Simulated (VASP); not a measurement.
# Rb3NbS3 (P-4m2) in VASP: single point with PBE

Aim: the single point of Rb3NbS3 with PBE.

Everything below comes from runs of VASP 6.6.1. Logs are shortened: lines on timing, memory, paths and dates and some standing lists are left out, and cuts for length are marked.

## Step 1: The cell of the first run

It takes space group P-4m2 (No. 115, tetragonal). Conventional cell: a = 5.347 Å, b = 5.347 Å, c = 9.494 Å, α = 90.00°, β = 90.00°, γ = 90.00°. Within 4.2 Å of Rb (site symmetry 2mm) lie 3 S at 3.10 to 3.77 Å and 2 Rb at 4.16 Å and 2 Nb at 4.16 Å. Within 3.6 Å of Rb (site symmetry -4m2) lie 4 S at 2.74 Å. Within 3.6 Å of Nb (site symmetry -4m2) lie 4 S at 2.74 Å. S (site symmetry 2mm) has 2 Rb at 2.74 Å and 2 Nb at 2.74 Å within 3.6 Å. S (site symmetry -4m2) has 4 Rb at 3.10 Å within 4.1 Å.

The cell was generated, and may not be a known phase.

## Step 2: Single point, PBE

INCAR reads:

```
  PREC = Accurate
  ENCUT = 500
  EDIFF = 1E-6
  ISMEAR = 0
  SIGMA = 0.15
  LREAL = F
  LASPH = T
  NELM = 120
  ALGO = Normal
  ISIF = 2
  LWAVE = F
  LCHARG = F
  GGA = PE
  NBANDS = 38
  GGA_COMPAT = F
```

KPOINTS reads:

```
Automatic mesh
0
Gamma
  2 2 2
```

POSCAR reads:

```
Rb3NbS3
1.0
    5.3471629882      0.0000000000      0.0000000000
    0.0000000000      5.3471629882      0.0000000000
    0.0000000000      0.0000000000      9.4939601161
Rb Nb S
3 1 3
Direct
    0.0000000000      0.5000000000      0.3350517640
    0.5000000000      0.0000000000      0.6649482360
    0.0000000000      0.0000000000      0.0000000000
    0.5000000000      0.5000000000      0.0000000000
    0.0000000000      0.5000000000      0.9383013201
    0.5000000000      0.0000000000      0.0616986799
    0.0000000000      0.0000000000      0.5000000000
```

Potentials or basis: VASP PAW PBE potentials, release 64 (Rb_sv, Nb_sv, S).

On the command line:

```console
> cat potpaw_PBE.64/Rb_sv/POTCAR potpaw_PBE.64/Nb_sv/POTCAR potpaw_PBE.64/S/POTCAR > POTCAR
> mpirun -np 1 vasp_std > vasp.out
```

OUTCAR:

```text
PREC = Accurate
   ENCUT = 500
   EDIFF = 1E-6
   ISMEAR = 0
   LREAL = F
   LASPH = T
   NELM = 120
   ISIF = 2
   GGA = PE

 ion  position               nearest neighbor table
   1  0.000  0.500  0.335-   7 3.10   7 3.10   5 3.77   4 4.16   3 4.16   3 4.16   4 4.16   2 4.91
                             2 4.91   2 4.91   2 4.91
   2  0.500  0.000  0.665-   7 3.10   7 3.10   6 3.77   4 4.16   4 4.16   3 4.16   3 4.16   1 4.91
                             1 4.91   1 4.91   1 4.91
   3  0.000  0.000  0.000-   5 2.74   6 2.74   5 2.74   6 2.74   4 3.78   4 3.78   4 3.78   4 3.78
                             2 4.16   1 4.16   2 4.16   1 4.16
   4  0.500  0.500  0.000-   5 2.74   6 2.74   6 2.74   5 2.74   3 3.78   3 3.78   3 3.78   3 3.78
                             1 4.16   2 4.16   2 4.16   1 4.16
   5  0.000  0.500  0.938-   3 2.74   4 2.74   3 2.74   4 2.74   1 3.77
   6  0.500  0.000  0.062-   3 2.74   4 2.74   4 2.74   3 2.74   2 3.77
   7  0.000  0.000  0.500-   1 3.10   2 3.10   1 3.10   2 3.10

  LATTYP: Found a simple tetragonal cell.
 ALAT       =     5.3471629882
 C/A-ratio  =     1.7755135082

  Lattice vectors:

 A1 = (   5.3471629882,   0.0000000000,   0.0000000000)
 A2 = (   0.0000000000,   5.3471629882,   0.0000000000)
 A3 = (   0.0000000000,   0.0000000000,   9.4939601161)

Analysis of symmetry for initial positions (statically):
=====================================================================
 Subroutine PRICEL returns:
 Original cell was already a primitive cell.

 Routine SETGRP: Setting up the symmetry group for a
 simple tetragonal supercell.

 Subroutine GETGRP returns: Found  8 space group operations
 (whereof  8 operations were pure point group operations)
 out of a pool of 16 trial point group operations.

The static configuration has the point symmetry D_2d.

Analysis of symmetry for dynamics (positions and initial velocities):
=====================================================================
 Subroutine PRICEL returns:
 Original cell was already a primitive cell.

 Routine SETGRP: Setting up the symmetry group for a
 simple tetragonal supercell.

 Subroutine GETGRP returns: Found  8 space group operations
 (whereof  8 operations were pure point group operations)
 out of a pool of 16 trial point group operations.

The dynamic configuration has the point symmetry D_2d.

 Subroutine INISYM returns: Found  8 space group operations
 (whereof  8 operations are pure point group operations),
[... 90 lines left out ...]
   NSW    =      0    number of steps for IOM
   IBRION =     -1    ionic relax: 0-MD 1-quasi-New 2-CG
   NFREE  =      0    steps in history (QN), initial steepest desc. (CG)
   ISIF   =      2    stress and relaxation
   ISYM   =      2    0-nonsym 1-usesym 2-fastsym
   POTIM  = 0.5000    time-step for ionic-motion
   TEBEG  =    0.0;   TEEND  =   0.0 temperature during run
   PSTRESS=    0.0 pullay stress
   NELECT =      58.0000    total number of electrons
   NUPDOWN=      -1.0000    fix difference up-down
   EMIN   =  10.00;   EMAX   =-10.00  energy-range for DOS
   EFERMI =   0.00;   METHOD = LEGACY
   ISMEAR =     0;   SIGMA  =   0.15  broadening in eV -4-tet -1-fermi 0-gaus
   EFERMI_NEDOS =   21; number of points for ismear=-14 and -15
   IALGO  =     38    algorithm
   IMIX   =      4    mixing-type and parameters
     AMIX     =   0.40;   BMIX     =  1.00
     AMIX_MAG =   1.60;   BMIX_MAG =  1.00
  volume/ion in A,a.u.               =      38.78       261.69
  Fermi-wavevector in a.u.,A,eV,Ry     =   0.978707  1.849488 13.032580  0.957868
  Thomas-Fermi vector in A             =   2.109504
   LORBIT       =      0    0 simple, 1 ext, 2 COOP (PROOUT), +10 PAW based schemes
   GGA     = PE    functional components
   LHFCALC =     F    Hartree Fock is set to
   AEXX    =    0.0000 exact exchange contribution
   IVDW    =     0    specifies the selected vdW correction
   LEPSILON=     F    determine dielectric tensor
   LRPA    =     F    only Hartree local field effects (RPA)
 non-spin polarized calculation
 Gauss-broadening in eV      SIGMA  =   0.15
  energy-cutoff  :      500.00
  volume of cell :      271.45
 maximum number of plane-waves:      6932
 NGX is ok and might be reduce to    40

 number of electron      57.9999998 magnetization

 Free energy of the ion-electron system (eV)
  ---------------------------------------------------
  ext. energy  EPLUGINS =         0.00000000
  ---------------------------------------------------
  free energy    TOTEN  =       -26.46591749 eV

  energy without entropy =      -26.32324605  energy(sigma->0) =      -26.39458177

 E-fermi :   0.8067     XC(G=0):  -7.1984

 val. band max:        0.7861226399   @ k =   0.5000   0.5000   0.0000
 cond. band min:       0.8145403069   @ k =   0.0000   0.0000   0.5000
 fundamental gap:      0.0284176670
 Fermi energy:         0.8066691016

 k-point     1 :       0.0000    0.0000    0.0000
  band No.  band energies     occupation
      1     -55.3153      2.00000
      2     -31.3970      2.00000
      3     -31.3970      2.00000
      4     -31.1307      2.00000
      5     -25.5535      2.00000
      6     -25.5479      2.00000
[... 235 lines left out ...]
     37       5.4737      0.00000
     38       5.5417      0.00000

------------------------ aborting loop because EDIFF is reached ----------------------------------------

  FORCE on cell =-STRESS in cart. coord.  units (eV):
  Direction    XX          YY          ZZ          XY          YZ          ZX
  --------------------------------------------------------------------------------------
  -------------------------------------------------------------------------------------
  Total       -0.1352127     -0.1352127      1.0303451      0.0000000      0.0000000      0.0000000
  in kB       -0.7980567     -0.7980567      6.0813368      0.0000000      0.0000000      0.0000000
  external PRESSURE =       1.4950744 kB  Pullay stress =       0.0000000 kB

 VOLUME and BASIS-vectors are now :
 -----------------------------------------------------------------------------
  energy-cutoff  :      500.00
  volume of cell :      271.45
      direct lattice vectors                 reciprocal lattice vectors
     5.347162988  0.000000000  0.000000000     0.187015059  0.000000000  0.000000000
     0.000000000  5.347162988  0.000000000     0.000000000  0.187015059  0.000000000
     0.000000000  0.000000000  9.493960116     0.000000000  0.000000000  0.105330124

 POSITION                                       TOTAL-FORCE (eV/Angst)
 -----------------------------------------------------------------------------------
      0.00000      2.67358      3.18097         0.000000      0.000000      0.038937
      2.67358      0.00000      6.31299         0.000000     -0.000000     -0.038937
      0.00000      0.00000      0.00000         0.000000     -0.000000      0.000000
      2.67358      2.67358      0.00000         0.000000      0.000000      0.000000
      0.00000      2.67358      8.90820         0.000000     -0.000000     -0.010036
      2.67358      0.00000      0.58576        -0.000000     -0.000000      0.010036
      0.00000      0.00000      4.74698         0.000000      0.000000      0.000000
 -----------------------------------------------------------------------------------
    total drift:                                0.000000      0.000000     -0.000000

  FREE ENERGIE OF THE ION-ELECTRON SYSTEM (eV)
  ---------------------------------------------------
  free  energy   TOTEN  =       -26.4659174851 eV

  energy  without entropy=      -26.3232460501  energy(sigma->0) =      -26.39458177
```

OSZICAR:

```text
N       E                     dE             d eps       ncg     rms          rms(c)
DAV:   1     0.447307183260E+03    0.44731E+03   -0.25705E+04   456   0.129E+03
DAV:   2     0.141276100017E+02   -0.43318E+03   -0.42284E+03   648   0.329E+02
DAV:   3    -0.305832949212E+02   -0.44711E+02   -0.44438E+02   648   0.100E+02
[... 15 lines left out ...]
DAV:  19    -0.264663441980E+02    0.23760E-03   -0.10273E-04   526   0.369E-02    0.203E-01
DAV:  20    -0.264662042503E+02    0.13995E-03   -0.21961E-05   624   0.143E-02    0.162E-01
DAV:  21    -0.264659113535E+02    0.29290E-03   -0.18556E-04   572   0.285E-02    0.364E-02
DAV:  22    -0.264659182748E+02   -0.69214E-05   -0.30591E-05   472   0.164E-02    0.176E-02
DAV:  23    -0.264659174851E+02    0.78973E-06   -0.49906E-06   504   0.783E-03
   1 F= -.26465917E+02 E0= -.26394582E+02  d E =-.142671E+00
```

stdout:

```text
POSCAR found type information on POSCAR RbNbS
 POSCAR found :  3 types and       7 ions
 scaLAPACK will be used
 LDA part: xc-table for (Slater+PW92), standard interpolation
 POSCAR, INCAR and KPOINTS ok, starting setup
 FFT: planning ... GRIDC
 FFT: planning ... GRID_SOFT
 FFT: planning ... GRID
 WAVECAR not read
 entering main loop
```

Run time: 2.3 min. Hardware: 1 thread of Intel Xeon (Emerald Rapids), shared host; peak memory 0.34 GiB.

What came out:

* Free energy: -26.4659 eV
* Pressure: 0.1 GPa
* Largest force: 0.039 eV/Å
* Band gap on the k mesh: zero (bands 29 and 30 overlap by 0.06 eV)

Forces on the atoms (eV/Å):
```
Rb   0.000  0.000  0.039
Rb   0.000  0.000 -0.039
Rb   0.000  0.000  0.000
Nb   0.000  0.000  0.000
S    0.000  0.000 -0.010
S    0.000  0.000  0.010
S    0.000  0.000  0.000
```

Stress tensor (GPa, compression positive):
```
-0.08  0.00  0.00
 0.00 -0.08  0.00
 0.00  0.00  0.61
```

Levels at points of the mesh, in eV from the Fermi level:
```
           k point  band 26  band 27  band 28  band 29  band 30  band 31  band 32  band 33
(0.00, 0.00, 0.00)    -0.85    -0.56    -0.13    -0.13    -0.08     0.43     0.43     0.76
(0.50, 0.00, 0.00)    -0.53    -0.30    -0.16    -0.09     0.06     0.46     0.50     1.31
(0.50, 0.50, 0.00)    -0.45    -0.45    -0.17    -0.02     0.52     0.52     1.05     1.63
(0.00, 0.00, 0.50)    -0.85    -0.64    -0.13    -0.13     0.01     0.44     0.44     0.74
(0.50, 0.00, 0.50)    -0.47    -0.34    -0.15    -0.11     0.07     0.45     0.52     1.30
(0.50, 0.50, 0.50)    -0.40    -0.40    -0.17    -0.04     0.50     0.50     1.06     1.64
```

Caveat: the k points lie up to 0.59 Å⁻¹ apart.

The gap in the log of VASP goes by the Fermi energy; the results here count the filled bands.